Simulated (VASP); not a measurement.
# WSeS (v_ha.b) in VASP: single point with PBEsol+D3(BJ)

Aim: the single point of WSeS (v_ha.b) with PBEsol+D3(BJ).

Everything below comes from runs of VASP 6.6.1. Logs are shortened: lines on timing, memory, paths and dates and some standing lists are left out, and cuts for length are marked.

## (1) The cell of the first run

The cell holds a slab with vacuum, 3 atoms: a = 3.117 Å, b = 3.117 Å, c = 24.520 Å, α = 90.00°, β = 90.00°, γ = 120.00°.

## (2) Single point, PBEsol+D3(BJ)

Input file INCAR:

```
ALGO = Normal
DIPOL = 0.5 0.5 0.620
EDIFF = 1E-6
ENCUT = 400
GGA = PS
GGA_COMPAT = False
IDIPOL = 3
ISIF = 2
ISMEAR = 0
IVDW = 12
LASPH = True
LCHARG = False
LDIPOL = True
LREAL = False
LWAVE = False
NBANDS = 20
NELM = 120
NELMDL = -8
PREC = Accurate
SIGMA = 0.04
```

Input file KPOINTS:

```
k-points
0
Gamma
  12 12 1
```

Input file POSCAR:

```
WSeS
1.0
    3.1167683196      0.0000000000      0.0000000000
   -1.5583841598      2.6992005425      0.0000000000
    0.0000000000      0.0000000000     24.5200000000
S W Se
1 1 1
Direct
    0.0000000000      0.0000000000      0.5535259584
    0.3333333333      0.6666666667      0.6171045390
    0.0000000000      0.0000000000      0.6880153786
```

Potentials or basis: VASP PAW PBE potentials, release 64 (S, W_sv, Se).

Launch:

```sh
$ cat potpaw_PBE.64/S/POTCAR potpaw_PBE.64/W_sv/POTCAR potpaw_PBE.64/Se/POTCAR > POTCAR
$ mpirun -np 1 vasp_std > vasp.out
```

OUTCAR:

```text
EDIFF = 1E-6
   ENCUT = 400
   GGA = PS
   ISIF = 2
   ISMEAR = 0
   IVDW = 12
   LASPH = True
   LREAL = False
   NELM = 120
   NELMDL = -8
   PREC = Accurate
 IVDW          = 12

 ion  position               nearest neighbor table
   1  0.000  0.000  0.554-   2 2.38   2 2.38   2 2.38
   2  0.333  0.667  0.617-   1 2.38   1 2.38   1 2.38   3 2.50   3 2.50   3 2.50
   3  0.000  0.000  0.688-   2 2.50   2 2.50   2 2.50

  LATTYP: Found a hexagonal cell.
 ALAT       =     3.1167683196
 C/A-ratio  =     7.8671230857

  Lattice vectors:

 A1 = (   3.1167683196,   0.0000000000,   0.0000000000)
 A2 = (  -1.5583841598,   2.6992005425,   0.0000000000)
 A3 = (   0.0000000000,   0.0000000000,  24.5200000000)

Analysis of symmetry for initial positions (statically):
=====================================================================
 Subroutine PRICEL returns:
 Original cell was already a primitive cell.

 Routine SETGRP: Setting up the symmetry group for a
 hexagonal supercell.

 Subroutine GETGRP returns: Found  6 space group operations
 (whereof  6 operations were pure point group operations)
 out of a pool of 24 trial point group operations.

The static configuration has the point symmetry C_3v.

Analysis of symmetry for dynamics (positions and initial velocities):
=====================================================================
 Subroutine PRICEL returns:
 Original cell was already a primitive cell.

 Routine SETGRP: Setting up the symmetry group for a
 hexagonal supercell.

 Subroutine GETGRP returns: Found  6 space group operations
 (whereof  6 operations were pure point group operations)
 out of a pool of 24 trial point group operations.

The dynamic configuration has the point symmetry C_3v.

 Subroutine INISYM returns: Found  6 space group operations
 (whereof  6 operations are pure point group operations),
 and found     1 'primitive' translations

----------------------------------------------------------------------------------------

                                     Primitive cell

  volume of cell :     206.2814

  direct lattice vectors                    reciprocal lattice vectors
     3.116768320  0.000000000  0.000000000     0.320845150  0.185240034  0.000000000
    -1.558384160  2.699200542  0.000000000     0.000000000  0.370480068  0.000000000
     0.000000000  0.000000000 24.520000000     0.000000000  0.000000000  0.040783034

  length of vectors
     3.116768320  3.116768320 24.520000000     0.370480068  0.370480068  0.040783034

  position of ions in fractional coordinates (direct lattice)
     0.000000000  0.000000000  0.553525958
     0.333333333  0.666666667  0.617104539
     0.000000000  0.000000000  0.688015379

  ion indices of the primitive-cell ions
   primitive index   ion index
                 1           1
                 2           2
                 3           3

----------------------------------------------------------------------------------------

 KPOINTS: k-points

Automatic generation of k-mesh.
 Grid dimensions read from file:
 generate k-points for:   12   12    1

 Generating k-lattice:

  Cartesian coordinates                     Fractional coordinates (reciprocal lattice)
     0.026737096  0.015436669  0.000000000     0.083333333  0.000000000  0.000000000
     0.000000000  0.030873339  0.000000000     0.000000000  0.083333333  0.000000000
     0.000000000  0.000000000  0.040783034     0.000000000  0.000000000  1.000000000

  Length of vectors
     0.030873339  0.030873339  0.040783034

  Shift w.r.t. Gamma in fractional coordinates (k-lattice)
     0.000000000  0.000000000  0.000000000

 Subroutine IBZKPT returns following result:
 ===========================================

 Found     19 irreducible k-points:

 Following reciprocal coordinates:
            Coordinates               Weight
  0.000000  0.000000  0.000000      1.000000
  0.083333 -0.000000  0.000000      6.000000
  0.166667  0.000000  0.000000      6.000000
  0.250000  0.000000  0.000000      6.000000
  0.333333 -0.000000  0.000000      6.000000
  0.416667 -0.000000  0.000000      6.000000
[... 11 lines left out ...]
  0.333333  0.250000  0.000000     12.000000
  0.333333  0.333333  0.000000      2.000000
   k-points           NKPTS =     19   k-points in BZ     NKDIM =     19   number of bands    NBANDS=     20
   number of dos      NEDOS =    301   number of ions     NIONS =      3
   total plane-waves  NPLWV =  64000
   dimension x,y,z NGX =    20 NGY =   20 NGZ =  160
   dimension x,y,z NGXF=    40 NGYF=   40 NGZF=  320
   ions per type =               1   1   1
   NGX,Y,Z   is equivalent  to a cutoff of  10.67, 10.67, 10.85 a.u.
   NGXF,Y,Z  is equivalent  to a cutoff of  21.34, 21.34, 21.70 a.u.
 SYSTEM =  unknown system
   PREC   = accura    normal or accurate (medium, high low for compatibility)
   ISTART =      0    job   : 0-new  1-cont  2-samecut
   ICHARG =      2    charge: 1-file 2-atom 10-const
   ISPIN  =      1    spin polarized calculation?
   LNONCOLLINEAR =      F non collinear calculations
   LSORBIT =      F    spin-orbit coupling
   LASPH  =      T    aspherical Exc in radial PAW
   ENCUT  =  400.0 eV  29.40 Ry    5.42 a.u.   5.08  5.08 39.99*2*pi/ulx,y,z
   NELM   =    120;   NELMIN=  2; NELMDL= -8     # of ELM steps
   EDIFF  = 0.1E-05   stopping-criterion for ELM
   LREAL  =      F    real-space projection
   EDIFFG = 0.1E-04   stopping-criterion for IOM
   NSW    =      0    number of steps for IOM
   IBRION =     -1    ionic relax: 0-MD 1-quasi-New 2-CG
   NFREE  =      0    steps in history (QN), initial steepest desc. (CG)
   ISIF   =      2    stress and relaxation
   ISYM   =      2    0-nonsym 1-usesym 2-fastsym
   POTIM  = 0.5000    time-step for ionic-motion
   TEBEG  =    0.0;   TEEND  =   0.0 temperature during run
   PSTRESS=    0.0 pullay stress
   NELECT =      26.0000    total number of electrons
   NUPDOWN=      -1.0000    fix difference up-down
   EMIN   =  10.00;   EMAX   =-10.00  energy-range for DOS
   EFERMI =   0.00;   METHOD = LEGACY
   ISMEAR =     0;   SIGMA  =   0.04  broadening in eV -4-tet -1-fermi 0-gaus
   EFERMI_NEDOS =   21; number of points for ismear=-14 and -15
   IALGO  =     38    algorithm
   IMIX   =      4    mixing-type and parameters
     AMIX     =   0.40;   BMIX     =  1.00
     AMIX_MAG =   1.60;   BMIX_MAG =  1.00
  volume/ion in A,a.u.               =      68.76       464.02
  Fermi-wavevector in a.u.,A,eV,Ry     =   0.820816  1.551118  9.166778  0.673739
  Thomas-Fermi vector in A             =   1.931865
   LORBIT       =      0    0 simple, 1 ext, 2 COOP (PROOUT), +10 PAW based schemes
   GGA     = PS    functional components
   LHFCALC =     F    Hartree Fock is set to
   AEXX    =    0.0000 exact exchange contribution
   IVDW    =    12    specifies the selected vdW correction
   LEPSILON=     F    determine dielectric tensor
   LRPA    =     F    only Hartree local field effects (RPA)
 non-spin polarized calculation
 Gauss-broadening in eV      SIGMA  =   0.04
  energy-cutoff  :      400.00
  volume of cell :      206.28
 maximum number of plane-waves:      3773
   NGX = 11   NGY = 11   NGZ = 79

 dipolmoment           0.000000      0.000000      0.000018 electrons x Angstroem

 number of electron      25.9999997 magnetization

 dipolmoment           0.000000      0.000000     -0.032831 electrons x Angstroem

 Free energy of the ion-electron system (eV)
  ---------------------------------------------------
  ext. energy  EPLUGINS =         0.00000000
  ---------------------------------------------------
  free energy    TOTEN  =       -24.12925425 eV

  energy without entropy =      -24.12925425  energy(sigma->0) =      -24.12925425

 E-fermi :  -1.8181     XC(G=0):  -3.3512

 val. band max:       -2.1636732912   @ k =   0.3333   0.3333   0.0000
 cond. band min:      -0.4737412939   @ k =   0.1667   0.1667   0.0000
 fundamental gap:      1.6899319973
 Fermi energy:        -1.8181146821

 k-point     1 :       0.0000    0.0000    0.0000
  band No.  band energies     occupation
      1     -75.9271      2.00000
      2     -40.2775      2.00000
      3     -39.9922      2.00000
      4     -39.9922      2.00000
      5     -17.3886      2.00000
      6     -15.8174      2.00000
[... 12 lines left out ...]
     19       3.1753      0.00000
     20       3.2103      0.00000

 k-point     2 :       0.0833   -0.0000    0.0000
  band No.  band energies     occupation
      1     -75.9255      2.00000
      2     -40.2721      2.00000
      3     -40.0209      2.00000
      4     -39.9989      2.00000
      5     -17.2616      2.00000
      6     -15.7559      2.00000
[... 12 lines left out ...]
     19       3.3487      0.00000
     20       3.3938      0.00000

 k-point     3 :       0.1667    0.0000    0.0000
  band No.  band energies     occupation
      1     -75.9213      2.00000
      2     -40.2575      2.00000
      3     -40.0985      2.00000
      4     -40.0168      2.00000
      5     -16.8965      2.00000
      6     -15.5802      2.00000
[... 12 lines left out ...]
     19       3.7780      0.00000
     20       3.8359      0.00000

 k-point     4 :       0.2500    0.0000    0.0000
  band No.  band energies     occupation
      1     -75.9156      2.00000
      2     -40.2376      2.00000
      3     -40.2028      2.00000
      4     -40.0413      2.00000
      5     -16.3427      2.00000
      6     -15.3184      2.00000
[... 314 lines left out ...]
 k-point    18 :       0.3333    0.2500    0.0000
  band No.  band energies     occupation
      1     -75.9021      2.00000
      2     -40.3348      2.00000
      3     -40.2112      2.00000
      4     -40.1899      2.00000
      5     -14.6286      2.00000
      6     -14.4738      2.00000
[... 12 lines left out ...]
     19       5.5861      0.00000
     20       6.7910      0.00000

 k-point    19 :       0.3333    0.3333    0.0000
  band No.  band energies     occupation
      1     -75.9013      2.00000
      2     -40.3005      2.00000
      3     -40.2629      2.00000
      4     -40.1872      2.00000
      5     -14.5312      2.00000
      6     -14.3870      2.00000
[... 12 lines left out ...]
     19       5.0461      0.00000
     20       7.0385      0.00000

------------------------ aborting loop because EDIFF is reached ----------------------------------------

 vacuum level on the upper side and lower side of the slab       (xc-potential included)        -0.360         0.331

 Edisp (eV)   -0.84977

 E8    (eV) :    -0.5833

  FORCE on cell =-STRESS in cart. coord.  units (eV):
  Direction    XX          YY          ZZ          XY          YZ          ZX
  --------------------------------------------------------------------------------------
  -------------------------------------------------------------------------------------
  Total       2.18622     2.18622     0.31599    -0.00000    -0.00000     0.00000
  in kB      16.98027    16.98027     2.45430    -0.00000    -0.00000     0.00000
  external pressure =       12.14 kB  Pullay stress =        0.00 kB

 VOLUME and BASIS-vectors are now :
 -----------------------------------------------------------------------------
  energy-cutoff  :      400.00
  volume of cell :      206.28
      direct lattice vectors                 reciprocal lattice vectors
     3.116768320  0.000000000  0.000000000     0.320845150  0.185240034  0.000000000
    -1.558384160  2.699200542  0.000000000     0.000000000  0.370480068  0.000000000
     0.000000000  0.000000000 24.520000000     0.000000000  0.000000000  0.040783034

 POSITION                                       TOTAL-FORCE (eV/Angst)
 -----------------------------------------------------------------------------------
      0.00000      0.00000     13.57246        -0.000000     -0.000000     -0.137023
     -0.00000      1.79947     15.13140        -0.000000      0.000000      0.060275
      0.00000      0.00000     16.87014         0.000000     -0.000000      0.076748
 -----------------------------------------------------------------------------------
    total drift:                                0.000001     -0.000000      0.000286

  FREE ENERGIE OF THE ION-ELECTRON SYSTEM (eV)
  ---------------------------------------------------
  free  energy   TOTEN  =       -24.9790224519 eV

  energy  without entropy=      -24.9790224519  energy(sigma->0) =      -24.97902245

 vacuum level on the upper side and lower side of the slab         2.774         3.496
```

Run time: 2.5 min. Hardware: 1 thread of Intel Xeon 8259CL, shared host; peak memory 0.27 GiB.

What came out:

* Free energy: -24.9790 eV
* Largest force: 0.137 eV/Å
* Band gap on the k mesh: 1.69 eV, indirect (least direct gap 2.26 eV)
* Dispersion energy per atom: -0.283 eV

Forces on the atoms (eV/Å):
```
S    0.000  0.000 -0.137
W    0.000  0.000  0.060
Se   0.000  0.000  0.077
```

Levels at points of the mesh, in eV from the valence-band top:
```
           k point  band 10  band 11  band 12  band 13  band 14  band 15  band 16  band 17
(0.00, 0.00, 0.00)    -2.50    -0.95    -0.95    -0.48     3.28     3.28     3.58     3.58
(0.50, 0.00, 0.00)    -3.15    -2.42    -1.02    -0.66     3.15     3.24     4.06     4.88
```

Caveat: the PAW data sets were made with another functional, which shifts forces and pressure a little; spin-orbit coupling is left out, which moves the levels of the heavy elements.
